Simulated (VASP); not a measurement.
# SiB6 in VASP: a series of runs

The runs below take SiB6 through single point, with PBE.

Everything below comes from runs of VASP 6.6.1. Logs are shortened: lines on timing, memory, paths and dates and some standing lists are left out, and cuts for length are marked.

### 1 The cell of the first run

The cell holds a slab with vacuum, 14 atoms: a = 4.124 Å, b = 4.113 Å, c = 19.352 Å, α = 90.00°, β = 90.00°, γ = 89.66°.

### 2 Single point, PBE

INCAR

```
SYSTEM = SiB6
PREC = Accurate ; ENCUT = 420
EDIFF = 1E-6 ; ISMEAR = -1
SIGMA = 0.1 ; LREAL = .False.
LASPH = .True. ; NELM = 120
ALGO = Normal ; ISIF = 2
LWAVE = .False. ; LCHARG = .True.
GGA = PE ; LELF = .True.
LVHAR = .True. ; NBANDS = 35
GGA_COMPAT = .False. ; NELMDL = -8
```

KPOINTS

```
regular mesh
0
Gamma
  4 4 1
  0 0 0
```

POSCAR

```
SiB6
1.0
   -4.1239740000      0.0000000000      0.0000000000
   -0.0243000000      4.1133320000      0.0000000000
    0.0000000000      0.0000000000    -19.3518160000
B Si
12 2
Direct
    0.4652528524      0.7641289349      0.9722122203
    0.4732974976      0.8042973434      0.7524690189
    0.7631864040      0.5802103988      0.9634375399
    0.8219278450      0.5136599720      0.7559380990
    0.4950257258      0.1641472169      0.9779684243
    0.4644853862      0.1791088101      0.7522810262
    0.2573053196      0.4903107748      0.9750914850
    0.2357763937      0.4962667735      0.7694008666
    0.5304982393      0.5046524326      0.8269830077
    0.4748398335      0.5150153209      0.6069935245
    0.5168436040      0.5296878540      0.9072241592
    0.5155408226      0.4757634443      0.6834393217
    0.9905721380      0.9486525765      0.8560259151
    0.9971561388      0.9606999873      0.6358002267
```

Potentials or basis: VASP PAW PBE potentials, release 64 (B, Si).

Started as:

```console
> cat potpaw_PBE.64/B/POTCAR potpaw_PBE.64/Si/POTCAR > POTCAR
> mpirun -np 1 vasp_std > vasp.out
```

OUTCAR:

```text
SYSTEM = SiB6
   PREC = Accurate
   ENCUT = 420
   EDIFF = 1E-6
   ISMEAR = -1
   LREAL = .False.
   LASPH = .True.
   NELM = 120
   ISIF = 2
   GGA = PE
   NELMDL = -8

 ion  position               nearest neighbor table
   1  0.465  0.764  0.972-   7 1.42   3 1.45  11 1.60   5 1.65
   2  0.473  0.804  0.752-   6 1.54   8 1.64   4 1.87  12 1.91   9 1.91
   3  0.763  0.580  0.963-   1 1.45  11 1.50   5 2.06   7 2.08   7 2.13
   4  0.822  0.514  0.756-   8 1.73   9 1.83   2 1.87  12 1.90   6 2.02
   5  0.495  0.164  0.978-   1 1.65   7 1.66  11 2.04   3 2.06
   6  0.464  0.179  0.752-   2 1.54   8 1.64  12 1.82   9 1.99   4 2.02
   7  0.257  0.490  0.975-   1 1.42   5 1.66  11 1.70   3 2.08   3 2.13
   8  0.236  0.496  0.769-   6 1.64   2 1.64   9 1.65   4 1.73  12 2.03
   9  0.530  0.505  0.827-  11 1.56   8 1.65   4 1.83   2 1.91   6 1.99
  10  0.475  0.515  0.607-  12 1.50
  11  0.517  0.530  0.907-   3 1.50   9 1.56   1 1.60   7 1.70   5 2.04
  12  0.516  0.476  0.683-  10 1.50   6 1.82   4 1.90   2 1.91   8 2.03
  13  0.991  0.949  0.856-
  14  0.997  0.961  0.636-

  LATTYP: Found a simple monoclinic cell.
 ALAT       =     4.1134037769
 B/A-ratio  =     4.7045748605
 C/A-ratio  =     1.0025697023
 COS(beta)  =    -0.0059075163

  Lattice vectors:

 A1 = (  -0.0243000000,   4.1133320000,   0.0000000000)
 A2 = (   0.0000000000,   0.0000000000,  19.3518160000)
 A3 = (   4.1239740000,   0.0000000000,   0.0000000000)

Analysis of symmetry for initial positions (statically):
=====================================================================
 Subroutine PRICEL returns:
 Original cell was already a primitive cell.

 Routine SETGRP: Setting up the symmetry group for a
 simple monoclinic supercell.

 Subroutine GETGRP returns: Found  1 space group operations
 (whereof  1 operations were pure point group operations)
 out of a pool of  4 trial point group operations.

The static configuration has the point symmetry C_1 .

Analysis of symmetry for dynamics (positions and initial velocities):
=====================================================================
 Subroutine PRICEL returns:
 Original cell was already a primitive cell.

 Routine SETGRP: Setting up the symmetry group for a
 simple monoclinic supercell.

 Subroutine GETGRP returns: Found  1 space group operations
[... 122 lines left out ...]
   PSTRESS=    0.0 pullay stress
   NELECT =      44.0000    total number of electrons
   NUPDOWN=      -1.0000    fix difference up-down
   EMIN   =  10.00;   EMAX   =-10.00  energy-range for DOS
   EFERMI =   0.00;   METHOD = LEGACY
   ISMEAR =    -1;   SIGMA  =   0.10  broadening in eV -4-tet -1-fermi 0-gaus
   EFERMI_NEDOS =   21; number of points for ismear=-14 and -15
   IALGO  =     38    algorithm
   IMIX   =      4    mixing-type and parameters
     AMIX     =   0.40;   BMIX     =  1.00
     AMIX_MAG =   1.60;   BMIX_MAG =  1.00
  volume/ion in A,a.u.               =      23.45       158.23
  Fermi-wavevector in a.u.,A,eV,Ry     =   0.837816  1.583242  9.550412  0.701935
  Thomas-Fermi vector in A             =   1.951768
   LORBIT       =      0    0 simple, 1 ext, 2 COOP (PROOUT), +10 PAW based schemes
   GGA     = PE    functional components
   LHFCALC =     F    Hartree Fock is set to
   AEXX    =    0.0000 exact exchange contribution
   IVDW    =     0    specifies the selected vdW correction
   LEPSILON=     F    determine dielectric tensor
   LRPA    =     F    only Hartree local field effects (RPA)
 non-spin polarized calculation
  energy-cutoff  :      420.00
  volume of cell :      328.27
 maximum number of plane-waves:      6460
   NGX = 13   NGY = 13   NGZ = 65

 number of electron      44.0000001 magnetization

 Free energy of the ion-electron system (eV)
  ---------------------------------------------------
  ext. energy  EPLUGINS =         0.00000000
  ---------------------------------------------------
  free energy    TOTEN  =       -73.43251878 eV

  energy without entropy =      -73.27919762  energy(sigma->0) =      -73.35585820

 E-fermi :  -1.1061     XC(G=0):  -5.5241

 val. band max:       -1.1354110413   @ k =   0.0000   0.2500   0.0000
 cond. band min:      -1.0696910286   @ k =   0.5000   0.5000   0.0000
 fundamental gap:      0.0657200126
 Fermi energy:        -1.1060909659

 k-point     1 :       0.0000    0.0000    0.0000
  band No.  band energies     occupation
      1     -15.2314      2.00000
      2     -14.8078      2.00000
      3     -11.1825      2.00000
      4      -9.7627      2.00000
      5      -7.8181      2.00000
      6      -7.6883      2.00000
[... 359 lines left out ...]
     33       4.3000      0.00000
     34       4.5427      0.00000
 [bands above 34 left out]

------------------------ aborting loop because EDIFF is reached ----------------------------------------

  FORCE on cell =-STRESS in cart. coord.  units (eV):
  Direction    XX          YY          ZZ          XY          YZ          ZX
  --------------------------------------------------------------------------------------
  -------------------------------------------------------------------------------------
  Total        1.0859055      7.8245934      5.8182322     -0.8767228     -2.1386284      0.9401879
  in kB        5.2999431     38.1892344     28.3968535     -4.2789921    -10.4379331      4.5887438
  external PRESSURE =      23.9620104 kB  Pullay stress =       0.0000000 kB

 VOLUME and BASIS-vectors are now :
 -----------------------------------------------------------------------------
  energy-cutoff  :      420.00
  volume of cell :      328.27
      direct lattice vectors                 reciprocal lattice vectors
    -4.123974000  0.000000000  0.000000000    -0.242484555 -0.001432506  0.000000000
    -0.024300000  4.113332000  0.000000000     0.000000000  0.243111910  0.000000000
     0.000000000  0.000000000-19.351816000     0.000000000  0.000000000 -0.051674737

 POSITION                                       TOTAL-FORCE (eV/Angst)
 -----------------------------------------------------------------------------------
     -1.93726      3.14312    -18.81407         0.349685     11.199261     -2.439671
     -1.97141      3.30834    -14.56164        -1.665020     -1.958234     -0.061165
     -3.16146      2.38660    -18.64427        -8.972241     -4.035693     -2.908487
     -3.40209      2.11285    -14.62877         0.445176     -0.289643     -0.538821
     -2.04546      0.67519    -18.92547         1.092911      0.578290      1.727939
     -1.91988      0.73673    -14.55800        -1.543852      2.441238     -0.350265
     -1.07303      2.01681    -18.86979         5.889812     -4.712760     -0.889792
     -0.98440      2.04131    -14.88930         3.879220      0.056759      1.976666
     -2.20002      2.07580    -16.00362        -0.839076     -0.219480      3.010961
     -1.97074      2.11843    -11.74643         0.919473      1.310289      2.404005
     -2.14432      2.17878    -17.55643         1.288610     -2.758872      2.753276
     -2.13764      1.95697    -13.22579        -0.830659     -0.199164     -5.657726
     -4.10815      3.90212    -16.56566         0.364015     -0.564710      0.211231
     -4.13559      3.95168    -12.30389        -0.378053     -0.847282      0.761849
 -----------------------------------------------------------------------------------
    total drift:                                0.000111     -0.000122      0.000151

  FREE ENERGIE OF THE ION-ELECTRON SYSTEM (eV)
  ---------------------------------------------------
  free  energy   TOTEN  =       -73.4325187791 eV

  energy  without entropy=      -73.2791976239  energy(sigma->0) =      -73.35585820
```

stdout:

```text
POSCAR found type information on POSCAR B Si
 POSCAR found :  2 types and      14 ions
 scaLAPACK will be used
 LDA part: xc-table for (Slater+PW92), standard interpolation
 POSCAR, INCAR and KPOINTS ok, starting setup
 FFT: planning ... GRIDC
 FFT: planning ... GRID_SOFT
 FFT: planning ... GRID
 WAVECAR not read
 entering main loop
```

Wall time 2.8 min (1 thread of Intel Xeon 8259CL, shared host); peak memory 0.33 GiB.

What came out:

* Free energy: -73.4325 eV
* Largest force: 11.467 eV/Å
* Band gap on the k mesh: zero (bands 22 and 23 overlap by 0.54 eV)

Forces in eV/Å, atoms in the order of the input:
```
B    0.350 11.199 -2.440
B   -1.665 -1.958 -0.061
B   -8.972 -4.036 -2.908
B    0.445 -0.290 -0.539
B    1.093  0.578  1.728
B   -1.544  2.441 -0.350
B    5.890 -4.713 -0.890
B    3.879  0.057  1.977
B   -0.839 -0.219  3.011
B    0.919  1.310  2.404
B    1.289 -2.759  2.753
B   -0.831 -0.199 -5.658
Si   0.364 -0.565  0.211
Si  -0.378 -0.847  0.762
```

Levels at points of the mesh, in eV from the Fermi level:
```
           k point  band 18  band 19  band 20  band 21  band 22  band 23  band 24  band 25  band 26  band 27
(0.00, 0.00, 0.00)    -2.23    -0.78    -0.33    -0.15     0.45     0.79     1.02     1.27     1.91     2.20
(0.50, 0.00, 0.00)    -1.49    -1.11    -0.87    -0.63     0.10     0.62     1.02     1.16     1.53     1.65
(0.00, 0.50, 0.00)    -1.85    -1.57    -1.40    -0.64    -0.16     0.20     0.86     1.09     1.38     1.61
(0.50, 0.50, 0.00)    -1.91    -1.31    -0.71    -0.56    -0.19     0.04     0.35     0.89     1.78     2.49
```

Caveat: the k points lie up to 0.38 Å⁻¹ apart, too coarse for converged energies and pressures of a metal; there is no dipole correction, which matters where the two faces differ.

### 3 Single point, PBE

INCAR

```
SYSTEM = SiB6
PREC = Accurate
ENCUT = 420
EDIFF = 1E-6
ISMEAR = -1
SIGMA = 0.1
LREAL = .FALSE.
LASPH = .TRUE.
NELM = 120
ALGO = Normal
ISIF = 2
LWAVE = .FALSE.
LCHARG = .TRUE.
GGA = PE
LELF = .TRUE.
LVHAR = .TRUE.
NBANDS = 35
GGA_COMPAT = .FALSE.
NELMDL = -8
```

KPOINTS

```
Automatic mesh
0
G
  4 4 1
  0 0 0
```

POSCAR

```
SiB6
1.0
   -4.1239740000      0.0000000000      0.0000000000
   -0.0243000000      4.1133320000      0.0000000000
    0.0000000000      0.0000000000    -19.3518160000
B Si
12 2
Direct
    0.4455514806      0.8072953994      0.9754543966
    0.4860789600      0.8089303270      0.7538875938
    0.8046165675      0.5679915942      0.9644839017
    0.8226305770      0.5023822536      0.7567795705
    0.4901903729      0.1507262239      0.9766511835
    0.4705520426      0.1882967385      0.7531157799
    0.2346743127      0.4763471560      0.9744214703
    0.2206395086      0.4933499168      0.7698861957
    0.5410998767      0.4843282769      0.8268380601
    0.4759415073      0.5286254550      0.6017422344
    0.5098612974      0.5161426308      0.9039437952
    0.5210714221      0.4883128811      0.6890695943
    0.9872005596      0.9494057372      0.8556341689
    0.9939756817      0.9630095504      0.6354605170
```

Potentials or basis: VASP PAW PBE potentials, release 64 (B, Si).

Started as:

```console
> cat potpaw_PBE.64/B/POTCAR potpaw_PBE.64/Si/POTCAR > POTCAR
> mpirun -np 1 vasp_std > vasp.out
```

Wall time 2.9 min (1 thread of Intel Xeon 8259CL, shared host); peak memory 0.33 GiB.

Results (log left out):

| Item | Value |
| --- | --- |
| Free energy | -75.8694 eV |
| Largest force | 7.278 eV/Å |
| Band gap on the k mesh | zero (bands 22 and 23 overlap by 0.61 eV) |

Forces on the atoms (eV/Å):
```
B   -0.837 -4.770  0.567
B   -0.712 -2.454 -0.366
B   -0.944 -1.339 -0.701
B    0.825 -0.133 -0.690
B    0.298  7.150  1.326
B   -1.650  1.768 -0.643
B    1.475 -0.180 -0.366
B    1.479  0.848  1.695
B   -0.033  0.079  4.765
B    0.305  0.858 -1.855
B   -0.280 -0.491 -4.327
B    0.010  0.182 -0.540
Si   0.352 -0.659  0.211
Si  -0.288 -0.860  0.924
```

Levels at points of the mesh, in eV from the Fermi level:
```
           k point  band 18  band 19  band 20  band 21  band 22  band 23  band 24  band 25  band 26  band 27
(0.00, 0.00, 0.00)    -2.05    -0.86    -0.21     0.10     0.43     0.99     1.20     1.44     1.94     2.19
(0.50, 0.00, 0.00)    -1.51    -1.23    -0.83    -0.49     0.12     0.20     0.96     1.28     1.35     1.55
(0.00, 0.50, 0.00)    -1.80    -1.69    -1.38    -0.56    -0.49     0.19     0.92     1.21     1.32     1.61
(0.50, 0.50, 0.00)    -1.67    -0.98    -0.94    -0.72    -0.49    -0.12     0.27     0.97     1.69     2.35
```

Caveat: the k points lie up to 0.38 Å⁻¹ apart, too coarse for converged energies and pressures of a metal; there is no dipole correction, which matters where the two faces differ.

### 4 Single point, PBE

INCAR

```
SYSTEM = SiB6
ALGO     = Normal         ! electronic algorithm
EDIFF    = 1E-6           ! SCF threshold, eV
ENCUT    = 420            ! plane-wave cutoff, eV
GGA      = PE             ! functional
GGA_COMPAT= .FALSE.      
ISIF     = 2              ! what is computed and relaxed
ISMEAR   = -1             ! smearing method
LASPH    = .TRUE.         ! aspherical terms in the spheres
LCHARG   = .TRUE.         ! write CHGCAR
LELF     = .TRUE.         ! ELF
LREAL    = .FALSE.        ! projectors in reciprocal space
LVHAR    = .TRUE.       
LWAVE    = .FALSE.        ! write WAVECAR
NBANDS   = 35             ! bands
NELM     = 120            ! most SCF steps
NELMDL   = -8           
PREC     = Accurate       ! precision mode
SIGMA    = 0.1            ! smearing width, eV
```

KPOINTS

```
k-points
0
G
  4 4 1
  0 0 0
```

POSCAR

```
SiB6
1.0
   -4.1239740000      0.0000000000      0.0000000000
   -0.0243000000      4.1133320000      0.0000000000
    0.0000000000      0.0000000000    -19.3518160000
B Si
12 2
Direct
    0.4306414650      0.8360409517      0.9777191970
    0.4976128488      0.8074711694      0.7550177720
    0.8408473015      0.5556621736      0.9658096687
    0.8208971200      0.4936880855      0.7576050227
    0.4861023407      0.1524520753      0.9747999361
    0.4793731115      0.1997840194      0.7543387659
    0.2120350313      0.4637466657      0.9741207750
    0.2059927046      0.4940099656      0.7694577088
    0.5495550941      0.4683983690      0.8247837309
    0.4775938118      0.5426970155      0.5981080535
    0.5049217702      0.5013064834      0.9027539328
    0.5254351078      0.4998879254      0.6941894239
    0.9853488763      0.9490063044      0.8552731692
    0.9915496939      0.9639029867      0.6347167625
```

Started as:

```console
> cat potpaw_PBE.64/B/POTCAR potpaw_PBE.64/Si/POTCAR > POTCAR
> mpirun -np 1 vasp_std > vasp.out
```

Run time: 3.2 min. Hardware: 1 thread of Intel Xeon 8259CL, shared host; peak memory 0.33 GiB.

The run converged. Its results:

```yaml
Free_energy: -74.7637 eV
Largest_force: 13.248 eV/Å
Band_gap_on_the_k_mesh: zero (bands 22 and 23 overlap by 0.34 eV)
```

Forces on the atoms (eV/Å):
```
B     0.594 -13.218   0.680
B    -0.090  -0.999  -0.617
B     3.034  -0.411   0.892
B     1.104   0.121  -0.594
B    -1.261  12.973   1.604
B    -1.345  -0.140  -0.618
B    -1.850   1.025  -0.314
B    -0.966   0.828   1.330
B     0.843   0.666   3.055
B     0.087   0.765  -2.835
B    -0.900  -0.017  -5.611
B     0.574   0.151   1.913
Si    0.341  -0.830   0.076
Si   -0.164  -0.915   1.039
```

Levels at points of the mesh, in eV from the Fermi level:
| k point | band 18 | band 19 | band 20 | band 21 | band 22 | band 23 | band 24 | band 25 | band 26 | band 27 |
| --- | --- | --- | --- | --- | --- | --- | --- | --- | --- | --- |
| (0.00, 0.00, 0.00) | -1.97 | -0.87 | -0.14 | 0.19 | 0.30 | 0.95 | 1.08 | 1.81 | 1.97 | 2.11 |
| (0.50, 0.00, 0.00) | -1.64 | -1.56 | -0.89 | -0.42 | -0.32 | 0.16 | 1.03 | 1.34 | 1.43 | 1.55 |
| (0.00, 0.50, 0.00) | -1.80 | -1.55 | -1.30 | -0.69 | -0.40 | 0.20 | 0.82 | 1.18 | 1.39 | 1.66 |
| (0.50, 0.50, 0.00) | -1.43 | -1.14 | -1.04 | -0.90 | -0.39 | 0.03 | 0.27 | 0.95 | 1.45 | 2.34 |

Caveat: the k points lie up to 0.38 Å⁻¹ apart; there is no dipole correction, which matters where the two faces differ.

### 5 Overview

```csv
cell,gap on the mesh (eV),largest force (eV/Å)
"as given, atomic positions A",none,11.47
"as given, atomic positions B",none,7.28
"as given, atomic positions C",none,13.25
```

Alike in all rows: task single point; level PBE; potentials or basis VASP PAW PBE potentials, release 64 (B, Si); no spin polarisation; k mesh 4 × 4 × 1; cutoff (eV) 420; smearing fermi-dirac 0.1 eV.

Caveats: all runs use coarse meshes; there is no dipole correction, which matters where the two faces differ.

Absolute energies hang on the potentials; compare differences alone.

The gap in the log of VASP goes by the Fermi energy; the results here count the filled bands.